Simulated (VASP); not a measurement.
A run of VASP 6.6.1:

The input INCAR:

```
  PREC = Accurate
  ENCUT = 520
  EDIFF = 1E-7
  ISMEAR = 0
  SIGMA = 0.1
  LREAL = F
  LASPH = T
  NELM = 60
  ALGO = Normal
  ISIF = 2
  LWAVE = F
  LCHARG = F
  GGA = PS
  IVDW = 12
  NBANDS = 28
```

The input KPOINTS:

```
Automatic mesh
0
Gamma
  12 12 4
```

POSCAR

```
AgHBr
1.0
    3.2931327086      0.0000000000      0.0000000000
   -1.6465663543      2.8519365836      0.0000000000
    0.0000000000      0.0000000000      9.7605919008
Ag H Br
2 2 2
Direct
    0.3333333333      0.6666666667      0.6439920000
    0.6666666667      0.3333333333      0.3560080000
    0.3333333333      0.6666666667      0.4416300000
    0.6666666667      0.3333333333      0.5583700000
    0.3333333333      0.6666666667      0.1688130000
    0.6666666667      0.3333333333      0.8311870000
```

Potentials or basis: VASP PAW PBE potentials, release 64 (Ag, H, Br).

Command:

```sh
$ cat potpaw_PBE.64/Ag/POTCAR potpaw_PBE.64/H/POTCAR potpaw_PBE.64/Br/POTCAR > POTCAR
$ mpirun -np 1 vasp_std > vasp.out
```

Hardware: 1 thread of Intel(R) Xeon(R) Platinum 8488C (Sapphire Rapids) (shared host).

Problem. Estimate the wall time of this run.

Solution. Wall time 2.2 min on 1 thread of Intel(R) Xeon(R) Platinum 8488C (Sapphire Rapids), with other jobs on the host, peak memory 0.31 GiB. Counts: scf iterations 16, k points 69.
